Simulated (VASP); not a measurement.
# PtSe2 in VASP: a series of runs, part 2 of 2

VASP 6.6.1. The steps go on from the part before.

## (3) Single point, PBE+D3(BJ)

This run uses another cell than the first one.

The input, INCAR:

```
SYSTEM = PtSe2
ALGO     = Normal         ! electronic algorithm
DIPOL    = 0.5 0.5 0.255
EDIFF    = 1E-6           ! SCF threshold, eV
ENCUT    = 400            ! plane-wave cutoff, eV
GGA      = PE             ! functional
GGA_COMPAT= .False.      
IDIPOL   = 3            
ISIF     = 2              ! what is computed and relaxed
ISMEAR   = 0              ! smearing method
IVDW     = 12             ! dispersion correction
LASPH    = .True.         ! aspherical terms in the spheres
LCHARG   = .False.        ! write CHGCAR
LDIPOL   = .True.       
LREAL    = .False.        ! projectors in reciprocal space
LWAVE    = .False.        ! write WAVECAR
NBANDS   = 18             ! bands
NELM     = 120            ! most SCF steps
NELMDL   = -8           
PREC     = Accurate       ! precision mode
SIGMA    = 0.05           ! smearing width, eV
```

The input, KPOINTS:

```
k-points
0
Gamma
  9 9 1
  0 0 0
```

The input, POSCAR:

```
PtSe2
1.0
    3.7070357568      0.0000000000      0.0000000000
   -1.8535178784      3.2103871381      0.0000000000
    0.0000000000      0.0000000000     22.7981619801
Se Pt
2 1
Direct
    0.6666666667      0.3333333333      0.1973843332
    0.3333333333      0.6666666667      0.3135814631
    0.0000000000      0.0000000000      0.2554828981
```

Potentials or basis: VASP PAW PBE potentials, release 64 (Se, Pt).

The run is started by

```console
> cat potpaw_PBE.64/Se/POTCAR potpaw_PBE.64/Pt/POTCAR > POTCAR
> mpirun -np 1 vasp_std > vasp.out
```

OUTCAR:

```text
SYSTEM = PtSe2
   EDIFF = 1E-6
   ENCUT = 400
   GGA = PE
   ISIF = 2
   ISMEAR = 0
   IVDW = 12
   LASPH = .True.
   LREAL = .False.
   NELM = 120
   NELMDL = -8
   PREC = Accurate
 IVDW          = 12

 ion  position               nearest neighbor table
   1  0.667  0.333  0.197-   3 2.52   3 2.52   3 2.52
   2  0.333  0.667  0.314-   3 2.52   3 2.52   3 2.52
   3  0.000  0.000  0.255-   1 2.52   1 2.52   1 2.52   2 2.52   2 2.52   2 2.52

  LATTYP: Found a hexagonal cell.
 ALAT       =     3.7070357568
 C/A-ratio  =     6.1499708867

[... 442 lines left out ...]
  FORCE on cell =-STRESS in cart. coord.  units (eV):
  Direction    XX          YY          ZZ          XY          YZ          ZX
  --------------------------------------------------------------------------------------
  -------------------------------------------------------------------------------------
  Total      -0.03579    -0.03579    -0.03174     0.00000    -0.00000     0.00000
  in kB      -0.21133    -0.21133    -0.18744     0.00000    -0.00000     0.00000
  external pressure =       -0.20 kB  Pullay stress =        0.00 kB

 VOLUME and BASIS-vectors are now :
 -----------------------------------------------------------------------------
  energy-cutoff  :      400.00
  volume of cell :      271.32
      direct lattice vectors                 reciprocal lattice vectors
     3.707035757  0.000000000  0.000000000     0.269757312  0.155744457  0.000000000
    -1.853517878  3.210387138  0.000000000     0.000000000  0.311488913  0.000000000
     0.000000000  0.000000000 22.798161980     0.000000000  0.000000000  0.043863185

 POSITION                                       TOTAL-FORCE (eV/Angst)
 -----------------------------------------------------------------------------------
      1.85352      1.07013      4.50000        -0.000000      0.000000      0.000022
     -0.00000      2.14026      7.14908         0.000000      0.000000     -0.000022
      0.00000      0.00000      5.82454        -0.000000      0.000000     -0.000000
 -----------------------------------------------------------------------------------
    total drift:                               -0.000000     -0.000000     -0.000024

  FREE ENERGIE OF THE ION-ELECTRON SYSTEM (eV)
  ---------------------------------------------------
  free  energy   TOTEN  =       -15.1829609161 eV

  energy  without entropy=      -15.1829609161  energy(sigma->0) =      -15.18296092

 vacuum level on the upper side and lower side of the slab         2.479         2.479
```

OSZICAR:

```text
N       E                     dE             d eps       ncg     rms          rms(c)
DAV:   1     0.147827659946E+03    0.14783E+03   -0.64624E+03   432   0.727E+02
DAV:   2     0.208603621052E+00   -0.14762E+03   -0.14033E+03   620   0.152E+02
DAV:   3    -0.149089584354E+02   -0.15118E+02   -0.15024E+02   540   0.589E+01
[... 18 lines left out ...]
DAV:  22    -0.142866511096E+02   -0.77765E-05   -0.43971E-07   466   0.343E-03    0.136E-03
DAV:  23    -0.142866618780E+02   -0.10768E-04   -0.80140E-07   426   0.372E-03    0.432E-03
DAV:  24    -0.142866653130E+02   -0.34350E-05   -0.26611E-07   440   0.248E-03    0.845E-04
DAV:  25    -0.142866666846E+02   -0.13716E-05   -0.13971E-07   446   0.168E-03    0.162E-03
DAV:  26    -0.142866671669E+02   -0.48230E-06   -0.19921E-08   440   0.727E-04
   1 F= -.15182961E+02 E0= -.15182961E+02  d E =-.688580E-16
```

stdout:

```text
POSCAR found type information on POSCAR SePt
 POSCAR found :  2 types and       3 ions
 scaLAPACK will be used
 LDA part: xc-table for (Slater+PW92), standard interpolation
 POSCAR, INCAR and KPOINTS ok, starting setup
 FFT: planning ... GRIDC
 FFT: planning ... GRID_SOFT
 FFT: planning ... GRID
 WAVECAR not read
 entering main loop
```

Wall time 54 s (1 thread of Intel Xeon 8481C, shared host); peak memory 0.29 GiB.

What came out:

```yaml
Free_energy: -15.1830 eV
Band_gap_on_the_k_mesh: 1.35 eV (least direct gap 1.58 eV)
Dispersion_energy_per_atom: -0.299 eV
```

Caveat: spin-orbit coupling is left out, which moves the levels of the heavy elements.

## (4) Single point, PBE+D3(BJ)

This run uses another cell than the first one.

The input, INCAR:

```
SYSTEM = PtSe2
  ALGO = Normal
  DIPOL = 0.5 0.5 0.293
  EDIFF = 1E-6
  ENCUT = 400
  GGA = PE
  GGA_COMPAT = .FALSE.
  IDIPOL = 3
  ISIF = 2
  ISMEAR = 0
  IVDW = 12
  LASPH = .TRUE.
  LCHARG = .FALSE.
  LDIPOL = .TRUE.
  LREAL = .FALSE.
  LWAVE = .FALSE.
  NBANDS = 18
  NELM = 120
  NELMDL = -8
  PREC = Accurate
  SIGMA = 0.05
```

The input, KPOINTS:

```
k-points
0
G
  9 9 1
  0 0 0
```

The input, POSCAR:

```
PtSe2
1.0
    3.7070358307      0.0000000000      0.0000000000
   -1.8535179153      3.2103872021      0.0000000000
    0.0000000000      0.0000000000     18.1490805844
Se Pt
2 1
Direct
    0.6666666667      0.3333333333      0.2203968395
    0.3333333333      0.6666666667      0.3663590865
    0.0000000000      0.0000000000      0.2933779630
```

Potentials or basis: VASP PAW PBE potentials, release 64 (Se, Pt).

The run is started by

```console
> cat potpaw_PBE.64/Se/POTCAR potpaw_PBE.64/Pt/POTCAR > POTCAR
> mpirun -np 1 vasp_std > vasp.out
```

OUTCAR:

```text
SYSTEM = PtSe2
   EDIFF = 1E-6
   ENCUT = 400
   GGA = PE
   ISIF = 2
   ISMEAR = 0
   IVDW = 12
   LASPH = .TRUE.
   LREAL = .FALSE.
   NELM = 120
   NELMDL = -8
   PREC = Accurate
 IVDW          = 12

 ion  position               nearest neighbor table
   1  0.667  0.333  0.220-   3 2.52   3 2.52   3 2.52
   2  0.333  0.667  0.366-   3 2.52   3 2.52   3 2.52
   3  0.000  0.000  0.293-   1 2.52   2 2.52   2 2.52   1 2.52   1 2.52   2 2.52

  LATTYP: Found a hexagonal cell.
 ALAT       =     3.7070358307
 C/A-ratio  =     4.8958470900

  Lattice vectors:

 A1 = (   3.7070358307,   0.0000000000,   0.0000000000)
 A2 = (  -1.8535179153,   3.2103872021,   0.0000000000)
 A3 = (   0.0000000000,   0.0000000000,  18.1490805844)

Analysis of symmetry for initial positions (statically):
=====================================================================
 Subroutine PRICEL returns:
 Original cell was already a primitive cell.

 Routine SETGRP: Setting up the symmetry group for a
 hexagonal supercell.

 Subroutine GETGRP returns: Found 12 space group operations
 (whereof  6 operations were pure point group operations)
 out of a pool of 24 trial point group operations.

The static configuration has the point symmetry C_3v.
 The point group associated with its full space group is D_3d.

Analysis of symmetry for dynamics (positions and initial velocities):
=====================================================================
 Subroutine PRICEL returns:
 Original cell was already a primitive cell.

 Routine SETGRP: Setting up the symmetry group for a
 hexagonal supercell.

 Subroutine GETGRP returns: Found 12 space group operations
 (whereof  6 operations were pure point group operations)
 out of a pool of 24 trial point group operations.

The dynamic configuration has the point symmetry C_3v.
 The point group associated with its full space group is D_3d.

 Subroutine INISYM returns: Found 12 space group operations
 (whereof  6 operations are pure point group operations),
 and found     1 'primitive' translations
[... 109 lines left out ...]
   GGA     = PE    functional components
   LHFCALC =     F    Hartree Fock is set to
   AEXX    =    0.0000 exact exchange contribution
   IVDW    =    12    specifies the selected vdW correction
   LEPSILON=     F    determine dielectric tensor
   LRPA    =     F    only Hartree local field effects (RPA)
 non-spin polarized calculation
 Gauss-broadening in eV      SIGMA  =   0.05
  energy-cutoff  :      400.00
  volume of cell :      215.99
 maximum number of plane-waves:      3955
   NGX = 13   NGY = 13   NGZ = 59

 dipolmoment           0.000000      0.000000      0.000012 electrons x Angstroem

 number of electron      21.9999995 magnetization

 dipolmoment           0.000000      0.000000     -0.000001 electrons x Angstroem

 Free energy of the ion-electron system (eV)
  ---------------------------------------------------
  ext. energy  EPLUGINS =         0.00000000
  ---------------------------------------------------
  free energy    TOTEN  =       -14.28639232 eV

  energy without entropy =      -14.28639232  energy(sigma->0) =      -14.28639232

 E-fermi :  -2.2520     XC(G=0):  -3.7136

 val. band max:       -2.5281220318   @ k =   0.0000   0.0000   0.0000
 cond. band min:      -1.1761814031   @ k =   0.2222  -0.0000   0.0000
 fundamental gap:      1.3519406288
 Fermi energy:        -2.2519785243

 k-point     1 :       0.0000    0.0000    0.0000
  band No.  band energies     occupation
      1     -16.5727      2.00000
      2     -14.8082      2.00000
      3      -7.6794      2.00000
      4      -7.6214      2.00000
      5      -7.6214      2.00000
      6      -5.4082      2.00000
[... 229 lines left out ...]
      5      -7.4361      2.00000
      6      -6.0043      2.00000
[... 10 lines left out ...]
     17       6.2493      0.00000
     18       6.4795      0.00000

------------------------ aborting loop because EDIFF is reached ----------------------------------------

 vacuum level on the upper side and lower side of the slab       (xc-potential included)        -0.113        -0.113

 Edisp (eV)   -0.89747

 E8    (eV) :    -0.4116

  FORCE on cell =-STRESS in cart. coord.  units (eV):
  Direction    XX          YY          ZZ          XY          YZ          ZX
  --------------------------------------------------------------------------------------
  -------------------------------------------------------------------------------------
  Total      -0.03503    -0.03503    -0.03406    -0.00000     0.00000     0.00000
  in kB      -0.25983    -0.25983    -0.25262    -0.00000     0.00000     0.00000
  external pressure =       -0.26 kB  Pullay stress =        0.00 kB

 VOLUME and BASIS-vectors are now :
 -----------------------------------------------------------------------------
  energy-cutoff  :      400.00
  volume of cell :      215.99
      direct lattice vectors                 reciprocal lattice vectors
     3.707035831  0.000000000  0.000000000     0.269757306  0.155744453  0.000000000
    -1.853517915  3.210387202  0.000000000     0.000000000  0.311488907  0.000000000
     0.000000000  0.000000000 18.149080584     0.000000000  0.000000000  0.055099210

 POSITION                                       TOTAL-FORCE (eV/Angst)
 -----------------------------------------------------------------------------------
      1.85352      1.07013      4.00000         0.000000      0.000000      0.000009
     -0.00000      2.14026      6.64908        -0.000000     -0.000000     -0.000009
      0.00000      0.00000      5.32454        -0.000000     -0.000000      0.000000
 -----------------------------------------------------------------------------------
    total drift:                                0.000000      0.000000      0.000015

  FREE ENERGIE OF THE ION-ELECTRON SYSTEM (eV)
  ---------------------------------------------------
  free  energy   TOTEN  =       -15.1838604730 eV

  energy  without entropy=      -15.1838604730  energy(sigma->0) =      -15.18386047

 vacuum level on the upper side and lower side of the slab         3.042         3.042
```

OSZICAR:

```text
N       E                     dE             d eps       ncg     rms          rms(c)
DAV:   1     0.140115113421E+03    0.14012E+03   -0.69075E+03   432   0.750E+02
DAV:   2    -0.215689505491E+01   -0.14227E+03   -0.13587E+03   590   0.159E+02
DAV:   3    -0.149476392548E+02   -0.12791E+02   -0.12704E+02   548   0.564E+01
[... 18 lines left out ...]
DAV:  22    -0.142863859973E+02   -0.24083E-05   -0.11809E-07   442   0.197E-03    0.309E-03
DAV:  23    -0.142863890640E+02   -0.30666E-05   -0.94410E-08   410   0.131E-03    0.100E-03
DAV:  24    -0.142863908977E+02   -0.18337E-05   -0.12641E-07   456   0.157E-03    0.118E-03
DAV:  25    -0.142863920090E+02   -0.11113E-05   -0.46312E-08   372   0.103E-03    0.247E-04
DAV:  26    -0.142863923160E+02   -0.30698E-06   -0.74233E-09   392   0.395E-04
   1 F= -.15183860E+02 E0= -.15183860E+02  d E =-.856076E-16
```

It took 54 s on 1 thread of Intel Xeon 8481C, shared host; peak memory 0.25 GiB.

What came out:

```yaml
Free_energy: -15.1839 eV
Band_gap_on_the_k_mesh: 1.35 eV (least direct gap 1.58 eV)
Dispersion_energy_per_atom: -0.299 eV
```

Levels at points of the mesh, in eV from the valence-band top:
```csv
k point,band 9,band 10,band 11,band 12,band 13,band 14
"(0.00, 0.00, 0.00)",-0.68,0.00,0.00,2.96,2.96,4.50
```

Caveat: spin-orbit coupling is left out, which moves the levels of the heavy elements.

## (5) Summary

```csv
cell,gap on the mesh (eV)
"a = 3.707, b = 3.707, c = 19.299 Å, angles 90.0, 90.0, 120.0°, 3 atoms",1.35
"a = 3.707, b = 3.707, c = 22.798 Å, angles 90.0, 90.0, 120.0°, 3 atoms",1.35
"a = 3.707, b = 3.707, c = 18.149 Å, angles 90.0, 90.0, 120.0°, 3 atoms",1.35
```

Alike in all rows: task single point; level PBE+D3(BJ); potentials or basis VASP PAW PBE potentials, release 64 (Se, Pt); no spin polarisation; k mesh 9 × 9 × 1; cutoff (eV) 400; smearing gaussian 0.05 eV.

Caveats: spin-orbit coupling is left out, which moves the levels of the heavy elements.

Total energies depend on the potentials used, so only differences within one code and one set of settings carry meaning.
